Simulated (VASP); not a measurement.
Input of a VASP 6.6.1 run:

The input INCAR:

```
ALGO     = Normal         # electronic algorithm
EDIFF    = 1E-6           # SCF threshold, eV
ENCUT    = 400            # plane-wave cutoff, eV
GGA      = PE             # functional
GGA_COMPAT= F            
ISIF     = 2              # what is computed and relaxed
ISMEAR   = 1              # smearing method
LASPH    = T              # aspherical terms in the spheres
LCHARG   = F              # write CHGCAR
LREAL    = F              # projectors in reciprocal space
LWAVE    = F              # write WAVECAR
NBANDS   = 61             # bands
NELM     = 120            # most SCF steps
PREC     = Accurate       # precision mode
SIGMA    = 0.1            # smearing width, eV
```

KPOINTS

```
k-points
0
Gamma
  14 14 5
```

Contents of POSCAR:

```
Pt
1.0
    2.8070643778      0.0000000000      0.0000000000
   -1.4035321889      4.6549895768      0.0000000000
    0.0000000000      0.0000000000     12.2687749157
Pt
10
Direct
    0.0049194595      0.0098390189      0.0000000000
    0.2737115264      0.5474231528      0.1073133319
    0.5451098831      0.0902198662      0.1976048631
    0.8185265169      0.6370531338      0.3023951369
    0.0899248736      0.1798498472      0.3926866681
    0.3587169405      0.7174339811      0.5000000000
    0.0899248736      0.1798498472      0.6073133319
    0.8185265169      0.6370531338      0.6976048631
    0.5451098831      0.0902198662      0.8023951369
    0.2737115264      0.5474231528      0.8926866681
```

Potentials or basis: VASP PAW PBE potentials, release 64 (Pt).

Launch:

```sh
$ cat potpaw_PBE.64/Pt/POTCAR > POTCAR
$ mpirun -np 1 vasp_std > vasp.out
```

(1) What does it give for the largest force?

(2) Estimate the pressure.

## Answers

(1) 0.009 eV/Å.

(2) -2.9 GPa.

Cost: the PBE single point behind this (10 atoms in its input) took 23 min on one MPI rank of Intel Xeon Platinum 8488C (Sapphire Rapids). The host was shared with other jobs.
